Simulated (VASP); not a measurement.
# Si8O15 (a cell with a defect) (vacancy hop of O) in VASP: a series of runs

The runs below take Si8O15 (a cell with a defect) (vacancy hop of O) through single point, with PBE.

Everything below comes from runs of VASP 6.6.1. Logs are shortened: lines on timing, memory, paths and dates and some standing lists are left out, and cuts for length are marked.

**1. The cell of the first run**

The cell holds a defect, 23 atoms: a = 8.726 Å, b = 8.726 Å, c = 7.186 Å, α = 65.69°, β = 65.69°, γ = 48.63°.

**2. Single point, PBE**

Input file INCAR:

```
PREC = Accurate
ENCUT = 520
EDIFF = 1E-6
ISMEAR = -1
SIGMA = 0.01
LREAL = False
LASPH = True
NELM = 120
ALGO = Normal
ISIF = 2
LWAVE = False
LCHARG = True
GGA = PE
LELF = True
LVHAR = True
NBANDS = 78
NELECT = 120.0
GGA_COMPAT = False
```

Input file KPOINTS:

```
regular mesh
0
Gamma
  1 1 1
```

Input file POSCAR:

```
Si8O15
1.0
    0.0000000000      5.0813926900      7.0944098900
    5.0813926900      0.0000000000      7.0944098900
    5.0813926900      5.0813926900      0.0000000000
Si O
8 15
Direct
    0.2423573276      0.2596063389      0.4593961517
    0.7655489716      0.7453129839      0.9359473557
    0.0647765197      0.6749832463      0.1397642555
    0.5820376326      0.1681697959      0.6168909627
    0.3847908385      0.9001605727      0.2849802671
    0.9396091624      0.3180734551      0.8750096955
   -0.0096013787      0.0073469276      0.2970568243
    0.5055369846      0.4302737598      0.8808758416
    0.1106137721      0.2091649037      0.6788642795
    0.5938871480      0.7388478005      0.1541064104
    0.4784830752      0.3401568244      0.7572006011
    0.9672217904      0.8593639582      0.2489831709
    0.4138561342      0.2667366247      0.4839046330
    0.9216725705      0.7581300043      0.9846315849
    0.2074106927      0.8667771704      0.3876470374
    0.7234670651      0.3545805975      0.8863370770
    0.0273364191      0.1597796371      0.0870339977
    0.3747546713      0.0664565145      0.3344339744
    0.8878095354      0.5403711248      0.8470276515
    0.3035816341      0.6055228722      1.0020948615
    0.7930386502      0.1410429863      0.4663944207
    0.0909009663      0.4710276595      0.3102280399
    0.6238152036      0.9546412394      0.7775549393
```

Potentials or basis: VASP PAW PBE potentials, release 64 (Si, O).

Launch:

```bash
$ cat potpaw_PBE.64/Si/POTCAR potpaw_PBE.64/O/POTCAR > POTCAR
$ mpirun -np 1 vasp_gam > vasp.out
```

OUTCAR:

```text
PREC = Accurate
   ENCUT = 520
   EDIFF = 1E-6
   ISMEAR = -1
   LREAL = False
   LASPH = True
   NELM = 120
   ISIF = 2
   GGA = PE
   NELECT = 120.0

 ion  position               nearest neighbor table
   1  0.242  0.260  0.459-   9 1.61  22 1.62  13 1.62  18 1.67   6 3.02   3 3.08   4 3.10   5 3.12

   2  0.766  0.745  0.936-  19 1.61  14 1.62  23 1.62  10 1.68   5 3.02   3 3.10   4 3.11   6 3.12

   3  0.065  0.675  0.140-  12 1.62  14 1.62  22 1.62  20 1.68   8 3.06   1 3.08   2 3.10   7 3.12

   4  0.582  0.168  0.617-  21 1.62  23 1.62  13 1.62  11 1.67   7 3.04   1 3.10   2 3.11   8 3.13

   5  0.385  0.900  0.285-  18 1.57  10 1.57  15 1.58   7 2.88   2 3.02   1 3.12
   6  0.940  0.318  0.875-  19 1.61   9 1.62  17 1.63  16 1.66   1 3.02   7 3.08   2 3.12
   7  0.990  0.007  0.297-  21 1.61  12 1.61  17 1.63  15 1.67   5 2.88   4 3.04   6 3.08   3 3.12

   8  0.506  0.430  0.881-  16 1.56  11 1.57  20 1.57   3 3.06   4 3.13
   9  0.111  0.209  0.679-   1 1.61   6 1.62
  10  0.594  0.739  0.154-   5 1.57   2 1.68
  11  0.478  0.340  0.757-   8 1.57   4 1.67
  12  0.967  0.859  0.249-   7 1.61   3 1.62
  13  0.414  0.267  0.484-   4 1.62   1 1.62
  14  0.922  0.758  0.985-   3 1.62   2 1.62
  15  0.207  0.867  0.388-   5 1.58   7 1.67
  16  0.723  0.355  0.886-   8 1.56   6 1.66
  17  0.027  0.160  0.087-   6 1.63   7 1.63
  18  0.375  0.066  0.334-   5 1.57   1 1.67
  19  0.888  0.540  0.847-   6 1.61   2 1.61
  20  0.304  0.606  0.002-   8 1.57   3 1.68
  21  0.793  0.141  0.466-   7 1.61   4 1.62
  22  0.091  0.471  0.310-   1 1.62   3 1.62
  23  0.624  0.955  0.778-   4 1.62   2 1.62

  LATTYP: Found a body centered tetragonal cell.
 ALAT       =     7.1861744579
 C/A-ratio  =     1.9744608015

  Lattice vectors:

 A1 = (  -5.0813926900,   0.0000000000,   7.0944098900)
 A2 = (   5.0813926900,   0.0000000000,   7.0944098900)
 A3 = (   0.0000000000,   5.0813926900,  -7.0944098900)

Analysis of symmetry for initial positions (statically):
=====================================================================
 Subroutine PRICEL returns:
 Original cell was already a primitive cell.

 Routine SETGRP: Setting up the symmetry group for a
 body centered tetragonal supercell.

 Subroutine GETGRP returns: Found  1 space group operations
 (whereof  1 operations were pure point group operations)
 out of a pool of 16 trial point group operations.

The static configuration has the point symmetry C_1 .

Analysis of symmetry for dynamics (positions and initial velocities):
=====================================================================
 Subroutine PRICEL returns:
 Original cell was already a primitive cell.

 Routine SETGRP: Setting up the symmetry group for a
 body centered tetragonal supercell.

 Subroutine GETGRP returns: Found  1 space group operations
 (whereof  1 operations were pure point group operations)
 out of a pool of 16 trial point group operations.

The dynamic configuration has the point symmetry C_1 .

 Subroutine INISYM returns: Found  1 space group operations
 (whereof  1 operations are pure point group operations),
 and found     1 'primitive' translations

----------------------------------------------------------------------------------------

                                     Primitive cell

  volume of cell :     366.3632

  direct lattice vectors                    reciprocal lattice vectors
     0.000000000  5.081392690  7.094409890    -0.098398221  0.098398221  0.070478025
     5.081392690  0.000000000  7.094409890     0.098398221 -0.098398221  0.070478025
     5.081392690  5.081392690  0.000000000     0.098398221  0.098398221 -0.070478025

  length of vectors
     8.726465685  8.726465685  7.186174458     0.155985806  0.155985806  0.155985806

  position of ions in fractional coordinates (direct lattice)
     0.242357328  0.259606339  0.459396152
     0.765548972  0.745312984  0.935947356
     0.064776520  0.674983246  0.139764255
     0.582037633  0.168169796  0.616890963
     0.384790839  0.900160573  0.284980267
     0.939609162  0.318073455  0.875009695
[... 15 lines left out ...]
     0.090900966  0.471027660  0.310228040
     0.623815204  0.954641239  0.777554939

  ion indices of the primitive-cell ions
   primitive index   ion index
                 1           1
                 2           2
                 3           3
                 4           4
                 5           5
                 6           6
[... 15 lines left out ...]
                22          22
                23          23

----------------------------------------------------------------------------------------

 KPOINTS: regular mesh

Automatic generation of k-mesh.
 Grid dimensions read from file:
 generate k-points for:    1    1    1

 Generating k-lattice:

  Cartesian coordinates                     Fractional coordinates (reciprocal lattice)
    -0.098398221  0.098398221  0.070478025     1.000000000  0.000000000  0.000000000
     0.098398221 -0.098398221  0.070478025     0.000000000  1.000000000  0.000000000
     0.098398221  0.098398221 -0.070478025    -0.000000000 -0.000000000  1.000000000

  Length of vectors
     0.155985806  0.155985806  0.155985806

  Shift w.r.t. Gamma in fractional coordinates (k-lattice)
     0.000000000  0.000000000  0.000000000

 Subroutine IBZKPT returns following result:
 ===========================================

 Found      1 irreducible k-points:

 Following reciprocal coordinates:
            Coordinates               Weight
  0.000000  0.000000  0.000000      1.000000
   k-points           NKPTS =      1   k-points in BZ     NKDIM =      1   number of bands    NBANDS=     78
   number of dos      NEDOS =    301   number of ions     NIONS =     23
   total plane-waves  NPLWV = 264600
   dimension x,y,z NGX =    70 NGY =   70 NGZ =   54
   dimension x,y,z NGXF=   140 NGYF=  140 NGZF=  108
   ions per type =               8  15
   NGX,Y,Z   is equivalent  to a cutoff of  13.34, 13.34, 12.49 a.u.
   NGXF,Y,Z  is equivalent  to a cutoff of  26.67, 26.67, 24.98 a.u.
 SYSTEM =  unknown system
   PREC   = accura    normal or accurate (medium, high low for compatibility)
   ISTART =      0    job   : 0-new  1-cont  2-samecut
   ICHARG =      2    charge: 1-file 2-atom 10-const
   ISPIN  =      1    spin polarized calculation?
   LNONCOLLINEAR =      F non collinear calculations
   LSORBIT =      F    spin-orbit coupling
   LASPH  =      T    aspherical Exc in radial PAW
   ENCUT  =  520.0 eV  38.22 Ry    6.18 a.u.  16.23 16.23 13.36*2*pi/ulx,y,z
   NELM   =    120;   NELMIN=  2; NELMDL= -5     # of ELM steps
   EDIFF  = 0.1E-05   stopping-criterion for ELM
   LREAL  =      F    real-space projection
   EDIFFG = 0.1E-04   stopping-criterion for IOM
   NSW    =      0    number of steps for IOM
   IBRION =     -1    ionic relax: 0-MD 1-quasi-New 2-CG
   NFREE  =      0    steps in history (QN), initial steepest desc. (CG)
   ISIF   =      2    stress and relaxation
   ISYM   =      2    0-nonsym 1-usesym 2-fastsym
   POTIM  = 0.5000    time-step for ionic-motion
   TEBEG  =    0.0;   TEEND  =   0.0 temperature during run
   PSTRESS=    0.0 pullay stress
   NELECT =     120.0000    total number of electrons
   NUPDOWN=      -1.0000    fix difference up-down
   EMIN   =  10.00;   EMAX   =-10.00  energy-range for DOS
   EFERMI =   0.00;   METHOD = LEGACY
   ISMEAR =    -1;   SIGMA  =   0.01  broadening in eV -4-tet -1-fermi 0-gaus
   EFERMI_NEDOS =   21; number of points for ismear=-14 and -15
   IALGO  =     38    algorithm
   IMIX   =      4    mixing-type and parameters
     AMIX     =   0.40;   BMIX     =  1.00
     AMIX_MAG =   1.60;   BMIX_MAG =  1.00
  volume/ion in A,a.u.               =      15.93       107.49
  Fermi-wavevector in a.u.,A,eV,Ry     =   1.128491  2.132538 17.326900  1.273491
  Thomas-Fermi vector in A             =   2.265181
   LORBIT       =      0    0 simple, 1 ext, 2 COOP (PROOUT), +10 PAW based schemes
   GGA     = PE    functional components
   LHFCALC =     F    Hartree Fock is set to
   AEXX    =    0.0000 exact exchange contribution
   IVDW    =     0    specifies the selected vdW correction
   LEPSILON=     F    determine dielectric tensor
   LRPA    =     F    only Hartree local field effects (RPA)
 non-spin polarized calculation
  energy-cutoff  :      520.00
  volume of cell :      366.36
 maximum number of plane-waves:      4932
 NGX is ok and might be reduce to    70
   NGX = 33   NGY = 33   NGZ = 27

 number of electron     120.0000002 magnetization

 Free energy of the ion-electron system (eV)
  ---------------------------------------------------
  ext. energy  EPLUGINS =         0.00000000
  ---------------------------------------------------
  free energy    TOTEN  =      -181.92934585 eV

  energy without entropy =     -181.92934585  energy(sigma->0) =     -181.92934585

 E-fermi :  -0.3374     XC(G=0):  -7.8375

 val. band max:       -0.6112173345   @ k =   0.0000   0.0000   0.0000
 cond. band min:       3.5744086079   @ k =   0.0000   0.0000   0.0000
 fundamental gap:      4.1856259424
 Fermi energy:        -0.3374424920

 k-point     1 :       0.0000    0.0000    0.0000
  band No.  band energies     occupation
      1     -19.9626      2.00000
      2     -19.5983      2.00000
      3     -19.1543      2.00000
      4     -19.1089      2.00000
      5     -19.0871      2.00000
      6     -19.0531      2.00000
[... 64 lines left out ...]
     71       8.8379      0.00000
     72       8.8624      0.00000
 [bands above 72 left out]

------------------------ aborting loop because EDIFF is reached ----------------------------------------

  FORCE on cell =-STRESS in cart. coord.  units (eV):
  Direction    XX          YY          ZZ          XY          YZ          ZX
  --------------------------------------------------------------------------------------
  -------------------------------------------------------------------------------------
  Total      -12.4241209    -13.6954116    -11.3540803     -0.0012908     -1.3969190     -1.2130539
  in kB      -54.3330971    -59.8926988    -49.6536013     -0.0056450     -6.1089984     -5.3049204
  external PRESSURE =     -54.6264657 kB  Pullay stress =       0.0000000 kB

 VOLUME and BASIS-vectors are now :
 -----------------------------------------------------------------------------
  energy-cutoff  :      520.00
  volume of cell :      366.36
      direct lattice vectors                 reciprocal lattice vectors
     0.000000000  5.081392690  7.094409890    -0.098398221  0.098398221  0.070478025
     5.081392690  0.000000000  7.094409890     0.098398221 -0.098398221  0.070478025
     5.081392690  5.081392690  0.000000000     0.098398221  0.098398221 -0.070478025

 POSITION                                       TOTAL-FORCE (eV/Angst)
 -----------------------------------------------------------------------------------
      3.65353      3.56588      3.56114        -0.040146     -0.003708     -0.003906
      8.54314      8.64597     10.71867        -0.016593     -0.007862     -0.007867
      4.14005      1.03935      5.24816         0.017880     -0.021321      0.020792
      3.98920      6.09223      5.32228         0.042892     -0.022923      0.010520
      6.02217      3.40337      9.11597        -0.005747      0.015260      0.006649
      6.06252      9.22079      8.92252        -0.012783     -0.015107     -0.021797
[... 15 lines left out ...]
      3.96987      2.03829      3.98655        -0.005663      0.004277      0.007057
      8.80197      7.12091     11.19822         0.007310      0.008346      0.006951
 -----------------------------------------------------------------------------------
    total drift:                               -0.000496      0.000318      0.000961

  FREE ENERGIE OF THE ION-ELECTRON SYSTEM (eV)
  ---------------------------------------------------
  free  energy   TOTEN  =      -181.9293458482 eV

  energy  without entropy=     -181.9293458482  energy(sigma->0) =     -181.92934585
```

Wall time 73 s (1 thread of Intel Xeon Platinum 8488C (Sapphire Rapids), shared host); peak memory 0.53 GiB.

What came out:

- Free energy: -181.9293 eV
- Largest force: 0.058 eV/Å

Forces in eV/Å, atoms in the order of the input:
```
Si  -0.040 -0.004 -0.004
Si  -0.017 -0.008 -0.008
Si   0.018 -0.021  0.021
Si   0.043 -0.023  0.011
Si  -0.006  0.015  0.007
Si  -0.013 -0.015 -0.022
Si   0.020  0.021  0.000
Si  -0.007  0.004  0.027
O   -0.001 -0.002  0.007
O   -0.040  0.007  0.030
O   -0.048 -0.002 -0.019
O   -0.009  0.006  0.010
O   -0.003  0.004 -0.009
O   -0.002  0.004 -0.011
O    0.007 -0.022 -0.040
O   -0.004  0.033  0.038
O    0.000  0.002 -0.009
O    0.049 -0.001  0.015
O    0.007  0.003 -0.011
O    0.044 -0.016 -0.034
O   -0.001  0.002 -0.011
O   -0.006  0.004  0.007
O    0.007  0.008  0.007
```

Caveat: the k points lie up to 0.98 Å⁻¹ apart; the cell carries a net charge on a neutralising background, which shifts energy and pressure; the cell is charged against a uniform background, so pressure and absolute levels hang on convention.

(Part 1 of 2 ends here.)
